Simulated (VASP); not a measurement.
Wanted: the native input for a VASP 6.6.1 run.

| Item | Value |
| --- | --- |
| Task | single point |
| Functional | r2SCAN |
| Potentials or basis | VASP PAW PBE potentials, release 64 (K_sv, Pt) |
| Cutoff | 520 eV |
| k mesh | 10 × 10 × 10 |
| Occupations | fermi-dirac, width 0.05 eV |
| Spin | no spin polarisation |
| Dipole correction | no |
| Further INCAR settings | ALGO = Normal; EDIFF = 1e-06; NBANDS = 16 |

Crystal: KPt (CsCl type).

```
K Pt
1.0
     3.52768    0.00000    0.00000
     0.00000    3.52768    0.00000
     0.00000    0.00000    3.52768
K Pt
1 1
Cartesian
  0.0000 0.0000 0.0000
  1.7638 1.7638 1.7638
```

One way to write it, as run:

POSCAR

```
KPt
1.0
    3.5276776836      0.0000000000      0.0000000000
    0.0000000000      3.5276776836      0.0000000000
    0.0000000000      0.0000000000      3.5276776836
K Pt
1 1
Direct
    0.0000000000      0.0000000000      0.0000000000
    0.5000000000      0.5000000000      0.5000000000
```

INCAR.step1

```
ALGO = Normal ; EDIFF = 1E-4
ENCUT = 520 ; GGA = PE
ISMEAR = -1 ; LASPH = True
LCHARG = False ; LREAL = False
LWAVE = True ; NBANDS = 16
NELM = 100 ; PREC = Accurate
SIGMA = 0.05
```

INCAR.step2

```
ALGO = Normal ; EDIFF = 1E-6
ENCUT = 520 ; ISIF = 2
ISMEAR = -1 ; ISTART = 1
LASPH = True ; LCHARG = True
LELF = True ; LMIXTAU = True
LREAL = False ; LVHAR = True
LWAVE = False ; METAGGA = R2SCAN
NBANDS = 16 ; NELM = 100
PREC = Accurate ; SIGMA = 0.05
```

KPOINTS

```
k-points
0
Gamma
  10 10 10
```

Potentials or basis: VASP PAW PBE potentials, release 64 (K_sv, Pt).

Run with:

```bash
$ cat potpaw_PBE.64/K_sv/POTCAR potpaw_PBE.64/Pt/POTCAR > POTCAR
$ cp INCAR.step1 INCAR
$ mpirun -np 1 vasp_std > vasp.out
$ cp INCAR.step2 INCAR
$ mpirun -np 1 vasp_std > vasp.out
```

It gave:

```
Pressure               : 5.0 GPa
Band gap on the k mesh : zero (an odd number of electrons rules out a gap without spin polarisation)
```

Caveat: the cell stands under pressure; the PAW data sets were made with another functional, which shifts forces and pressure a little; spin-orbit coupling is left out, which moves the levels of the heavy elements.

Run time: 2 min on 1 thread of Intel(R) Xeon(R) Platinum 8375C CPU @ 2.90GHz (Ice Lake) (shared host), peak memory 0.19 GiB.
